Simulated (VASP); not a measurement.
# Ge (P6_3/mmc) in VASP: electric field gradients with PBE

Aim: the electric field gradients of Ge with PBE.

Program: VASP 6.6.1. These are calculated values, not measurements. Logs are shortened: lines on timing, memory, paths and dates and some standing lists are left out, and cuts for length are marked.

### 1 The cell of the first run

It takes space group P6_3/mmc (No. 194, hexagonal). The conventional cell has a = 4.058 Å, b = 4.058 Å, c = 6.696 Å, α = 90.00°, β = 90.00°, γ = 120.00°. Within 3.3 Å of Ge (site symmetry 3m) lie 4 Ge at 2.49 to 2.51 Å.

This isn't the form of Ge at room conditions, which is diamond.

### 2 Electric field gradients, PBE

INCAR reads:

```
SYSTEM = Ge
ALGO = Normal
EDIFF = 1E-8
ENCUT = 410
GGA = PE
GGA_COMPAT = .FALSE.
ISIF = 2
ISMEAR = -1
LASPH = .TRUE.
LCHARG = .FALSE.
LEFG = .TRUE.
LREAL = .FALSE.
LWAVE = .FALSE.
NBANDS = 36
NELM = 120
PREC = Accurate
SIGMA = 0.15
```

KPOINTS reads:

```
k-points
0
G
  12 12 6
  0 0 0
```

POSCAR reads:

```
Ge
1.0
    4.0581236781      0.0000000000      0.0000000000
   -2.0290618391      3.5144381969      0.0000000000
    0.0000000000      0.0000000000      6.6962816871
Ge
4
Direct
    0.6666666667      0.3333333333      0.0629033158
    0.3333333333      0.6666666667      0.5629033158
    0.6666666667      0.3333333333      0.4370966842
    0.3333333333      0.6666666667      0.9370966842
```

Potentials or basis: VASP PAW PBE potentials, release 64 (Ge_d).

On the command line:

```console
> cat potpaw_PBE.64/Ge_d/POTCAR > POTCAR
> mpirun -np 1 vasp_std > vasp.out
```

OUTCAR:

```text
SYSTEM = Ge
   EDIFF = 1E-8
   ENCUT = 410
   GGA = PE
   ISIF = 2
   ISMEAR = -1
   LASPH = .TRUE.
   LREAL = .FALSE.
   NELM = 120
   PREC = Accurate

 ion  position               nearest neighbor table
   1  0.667  0.333  0.063-   4 2.49   4 2.49   4 2.49   3 2.51
   2  0.333  0.667  0.563-   3 2.49   3 2.49   3 2.49   4 2.51
   3  0.667  0.333  0.437-   2 2.49   2 2.49   2 2.49   1 2.51
   4  0.333  0.667  0.937-   1 2.49   1 2.49   1 2.49   2 2.51

  LATTYP: Found a hexagonal cell.
 ALAT       =     4.0581236781
 C/A-ratio  =     1.6500930524

  Lattice vectors:

 A1 = (   4.0581236781,   0.0000000000,   0.0000000000)
 A2 = (  -2.0290618391,   3.5144381969,   0.0000000000)
 A3 = (   0.0000000000,   0.0000000000,   6.6962816871)

Analysis of symmetry for initial positions (statically):
=====================================================================
 Subroutine PRICEL returns:
 Original cell was already a primitive cell.

 Routine SETGRP: Setting up the symmetry group for a
 hexagonal supercell.

 Subroutine GETGRP returns: Found 24 space group operations
 (whereof 12 operations were pure point group operations)
 out of a pool of 24 trial point group operations.

The static configuration has the point symmetry D_3d.
 The point group associated with its full space group is D_6h.

Analysis of symmetry for dynamics (positions and initial velocities):
=====================================================================
 Subroutine PRICEL returns:
 Original cell was already a primitive cell.

 Routine SETGRP: Setting up the symmetry group for a
 hexagonal supercell.

 Subroutine GETGRP returns: Found 24 space group operations
 (whereof 12 operations were pure point group operations)
 out of a pool of 24 trial point group operations.

The dynamic configuration has the point symmetry D_3d.
 The point group associated with its full space group is D_6h.

 Subroutine INISYM returns: Found 24 space group operations
 (whereof 12 operations are pure point group operations),
 and found     1 'primitive' translations

----------------------------------------------------------------------------------------

                                     Primitive cell

  volume of cell :      95.5025

  direct lattice vectors                    reciprocal lattice vectors
     4.058123678  0.000000000  0.000000000     0.246419301  0.142270250  0.000000000
    -2.029061839  3.514438197  0.000000000     0.000000000  0.284540499  0.000000000
     0.000000000  0.000000000  6.696281687     0.000000000  0.000000000  0.149336609

  length of vectors
     4.058123678  4.058123678  6.696281687     0.284540499  0.284540499  0.149336609

  position of ions in fractional coordinates (direct lattice)
     0.666666667  0.333333333  0.062903316
     0.333333333  0.666666667  0.562903316
     0.666666667  0.333333333  0.437096684
     0.333333333  0.666666667  0.937096684

  ion indices of the primitive-cell ions
   primitive index   ion index
                 1           1
                 2           2
                 3           3
                 4           4

----------------------------------------------------------------------------------------

 KPOINTS: k-points

Automatic generation of k-mesh.
 Grid dimensions read from file:
 generate k-points for:   12   12    6

 Generating k-lattice:

  Cartesian coordinates                     Fractional coordinates (reciprocal lattice)
     0.020534942  0.011855854  0.000000000     0.083333333  0.000000000  0.000000000
     0.000000000  0.023711708  0.000000000     0.000000000  0.083333333  0.000000000
     0.000000000  0.000000000  0.024889435     0.000000000  0.000000000  0.166666667

  Length of vectors
     0.023711708  0.023711708  0.024889435

  Shift w.r.t. Gamma in fractional coordinates (k-lattice)
     0.000000000  0.000000000  0.000000000

 Subroutine IBZKPT returns following result:
 ===========================================

 Found     76 irreducible k-points:

 Following reciprocal coordinates:
            Coordinates               Weight
  0.000000  0.000000  0.000000      1.000000
  0.083333  0.000000  0.000000      6.000000
  0.166667 -0.000000  0.000000      6.000000
  0.250000  0.000000  0.000000      6.000000
  0.333333  0.000000  0.000000      6.000000
  0.416667  0.000000  0.000000      6.000000
[... 16 lines left out ...]
  0.250000  0.000000  0.166667     12.000000
  0.333333  0.000000  0.166667     12.000000
 [... further k-points ...]
   k-points           NKPTS =     76   k-points in BZ     NKDIM =     76   number of bands    NBANDS=     36
   number of dos      NEDOS =    301   number of ions     NIONS =      4
   total plane-waves  NPLWV =  37632
   dimension x,y,z NGX =    28 NGY =   28 NGZ =   48
   dimension x,y,z NGXF=    56 NGYF=   56 NGZF=   96
   ions per type =               4
   NGX,Y,Z   is equivalent  to a cutoff of  11.47, 11.47, 11.92 a.u.
   NGXF,Y,Z  is equivalent  to a cutoff of  22.94, 22.94, 23.83 a.u.
 SYSTEM =  Ge
   PREC   = accura    normal or accurate (medium, high low for compatibility)
   ISTART =      0    job   : 0-new  1-cont  2-samecut
   ICHARG =      2    charge: 1-file 2-atom 10-const
   ISPIN  =      1    spin polarized calculation?
   LNONCOLLINEAR =      F non collinear calculations
   LSORBIT =      F    spin-orbit coupling
   LASPH  =      T    aspherical Exc in radial PAW
   ENCUT  =  410.0 eV  30.13 Ry    5.49 a.u.   6.70  6.70 11.06*2*pi/ulx,y,z
   NELM   =    120;   NELMIN=  2; NELMDL= -5     # of ELM steps
   EDIFF  = 0.1E-07   stopping-criterion for ELM
   LREAL  =      F    real-space projection
   EDIFFG = 0.1E-06   stopping-criterion for IOM
   NSW    =      0    number of steps for IOM
   IBRION =     -1    ionic relax: 0-MD 1-quasi-New 2-CG
   NFREE  =      0    steps in history (QN), initial steepest desc. (CG)
   ISIF   =      2    stress and relaxation
   ISYM   =      2    0-nonsym 1-usesym 2-fastsym
   POTIM  = 0.5000    time-step for ionic-motion
   TEBEG  =    0.0;   TEEND  =   0.0 temperature during run
   PSTRESS=    0.0 pullay stress
   NELECT =      56.0000    total number of electrons
   NUPDOWN=      -1.0000    fix difference up-down
   EMIN   =  10.00;   EMAX   =-10.00  energy-range for DOS
   EFERMI =   0.00;   METHOD = LEGACY
   ISMEAR =    -1;   SIGMA  =   0.15  broadening in eV -4-tet -1-fermi 0-gaus
   EFERMI_NEDOS =   21; number of points for ismear=-14 and -15
   IALGO  =     38    algorithm
   IMIX   =      4    mixing-type and parameters
     AMIX     =   0.40;   BMIX     =  1.00
     AMIX_MAG =   1.60;   BMIX_MAG =  1.00
  volume/ion in A,a.u.               =      23.88       161.12
  Fermi-wavevector in a.u.,A,eV,Ry     =   1.370248  2.589393 25.546024  1.877580
  Thomas-Fermi vector in A             =   2.496051
   LORBIT       =      0    0 simple, 1 ext, 2 COOP (PROOUT), +10 PAW based schemes
   GGA     = PE    functional components
   LHFCALC =     F    Hartree Fock is set to
   AEXX    =    0.0000 exact exchange contribution
   IVDW    =     0    specifies the selected vdW correction
   LEPSILON=     F    determine dielectric tensor
   LRPA    =     F    only Hartree local field effects (RPA)
 non-spin polarized calculation
  energy-cutoff  :      410.00
  volume of cell :       95.50
 maximum number of plane-waves:      1834
 NGX is ok and might be reduce to    28

 number of electron      56.0000069 magnetization

 Free energy of the ion-electron system (eV)
  ---------------------------------------------------
  ext. energy  EPLUGINS =         0.00000000
  ---------------------------------------------------
  free energy    TOTEN  =       -18.00874041 eV

  energy without entropy =      -17.98724489  energy(sigma->0) =      -17.99799265

 E-fermi :   4.5577     XC(G=0):  -9.6721

 val. band max:        4.4900345086   @ k =   0.0833   0.0000   0.0000
 cond. band min:       4.6423233759   @ k =   0.0000   0.0000   0.0000
 fundamental gap:      0.1522888674
 Fermi energy:         4.5576849312

 k-point     1 :       0.0000    0.0000    0.0000
  band No.  band energies     occupation
      1     -20.2927      2.00000
      2     -20.2927      2.00000
      3     -20.2591      2.00000
      4     -20.2591      2.00000
      5     -20.2589      2.00000
      6     -20.2470      2.00000
[... 28 lines left out ...]
     35       8.9997      0.00000
     36      10.6070      0.00000
[... 866 lines left out ...]
      6     -20.2235      2.00000
[... 28 lines left out ...]
     35      11.3684      0.00000
     36      11.9227      0.00000

 [... further k-points ...]
[... 5 lines left out ...]
  --------------------------------------------------------------------------------------
  -------------------------------------------------------------------------------------
  Total       -0.2205242     -0.2205242     -0.2205294      0.0000000      0.0000000      0.0000000
  in kB       -3.6995763     -3.6995763     -3.6996633      0.0000000      0.0000000      0.0000000
  external PRESSURE =      -3.6996053 kB  Pullay stress =       0.0000000 kB

 VOLUME and BASIS-vectors are now :
 -----------------------------------------------------------------------------
  energy-cutoff  :      410.00
  volume of cell :       95.50
      direct lattice vectors                 reciprocal lattice vectors
     4.058123678  0.000000000  0.000000000     0.246419301  0.142270250  0.000000000
    -2.029061839  3.514438197  0.000000000     0.000000000  0.284540499  0.000000000
     0.000000000  0.000000000  6.696281687     0.000000000  0.000000000  0.149336609

 POSITION                                       TOTAL-FORCE (eV/Angst)
 -----------------------------------------------------------------------------------
      2.02906      1.17148      0.42122         0.000000      0.000000     -0.000817
     -0.00000      2.34296      3.76936        -0.000000     -0.000000     -0.000817
      2.02906      1.17148      2.92692         0.000000      0.000000      0.000817
     -0.00000      2.34296      6.27506        -0.000000     -0.000000      0.000817
 -----------------------------------------------------------------------------------
    total drift:                               -0.000000      0.000000     -0.000000

  FREE ENERGIE OF THE ION-ELECTRON SYSTEM (eV)
  ---------------------------------------------------
  free  energy   TOTEN  =       -18.0087404130 eV

  energy  without entropy=      -17.9872448929  energy(sigma->0) =      -17.99799265

 Electric field gradients (V/A^2)
---------------------------------------------------------------------
 ion       V_xx      V_yy      V_zz      V_xy      V_xz      V_yz
---------------------------------------------------------------------
   1      -3.131    -3.129     6.260     0.002    -0.000     0.000
   2      -3.131    -3.129     6.260     0.002     0.000    -0.000
   3      -3.131    -3.129     6.260     0.002     0.000    -0.000
   4      -3.131    -3.129     6.260     0.002    -0.000     0.000
---------------------------------------------------------------------

 Electric field gradients after diagonalization (V/A^2)
 (convention: |V_zz| > |V_xx| > |V_yy|)
----------------------------------------------------------------------
 ion       V_xx      V_yy      V_zz     asymmetry (V_yy - V_xx)/ V_zz
----------------------------------------------------------------------
   1      -3.132    -3.128     6.260       0.001
   2      -3.132    -3.128     6.260       0.001
   3      -3.132    -3.128     6.260       0.001
   4      -3.132    -3.128     6.260       0.001
----------------------------------------------------------------------

           NMR quadrupolar parameters

 Cq : quadrupolar parameter    Cq=e*Q*V_zz/h
 eta: asymmetry parameters     (V_yy - V_xx)/ V_zz
 Q  : nuclear electric quadrupole moment in mb (millibarn)
----------------------------------------------------------------------
 ion       Cq(MHz)       eta       Q (mb)
----------------------------------------------------------------------
   1       0.015       0.001       1.000
   2       0.015       0.001       1.000
   3       0.015       0.001       1.000
   4       0.015       0.001       1.000
----------------------------------------------------------------------
```

Run time: 2.7 min. Hardware: 1 thread of Oxide Virtual Turin-like, shared host; peak memory 0.23 GiB.

Results:

| Property | Result |
| --- | --- |
| Free energy | -18.0087 eV |
| Pressure | -0.4 GPa |
| Band gap on the k mesh | zero (bands 28 and 29 overlap by 0.01 eV) |
| Largest electric field gradient by atom | Ge +6.3 V/Å² |

Levels at points of the mesh, in eV from the Fermi level:
| k point | band 24 | band 25 | band 26 | band 27 | band 28 | band 29 | band 30 | band 31 | band 32 | band 33 |
| --- | --- | --- | --- | --- | --- | --- | --- | --- | --- | --- |
| (0.00, 0.00, 0.00) | -1.43 | -1.43 | -0.43 | -0.21 | -0.17 | 0.08 | 0.08 | 2.24 | 2.24 | 2.70 |
| (0.50, 0.00, 0.00) | -6.66 | -4.37 | -2.93 | -2.67 | -1.40 | 0.56 | 1.50 | 3.55 | 3.67 | 4.21 |
| (0.00, 0.00, 0.50) | -4.77 | -0.84 | -0.84 | -0.84 | -0.84 | 0.53 | 0.53 | 3.31 | 3.31 | 3.31 |
| (0.50, 0.00, 0.50) | -7.72 | -2.46 | -2.46 | -2.31 | -2.31 | 0.48 | 0.48 | 2.14 | 2.14 | 5.95 |

Electric field gradients, principal values (V/Å²):
| atom | least | middle | greatest (by size) |
| --- | --- | --- | --- |
| 1 Ge | -3.128 | -3.132 | 6.260 |
| 2 Ge | -3.128 | -3.132 | 6.260 |
| 3 Ge | -3.128 | -3.132 | 6.260 |
| 4 Ge | -3.128 | -3.132 | 6.260 |

Caveat: semilocal functionals underestimate gaps, and a narrow one can read as zero; without QUAD_EFG the Cq values of the log hold for a quadrupole moment of 1 mb, not for the nuclei.

The gap in the log of VASP goes by the Fermi energy; the results here count the filled bands.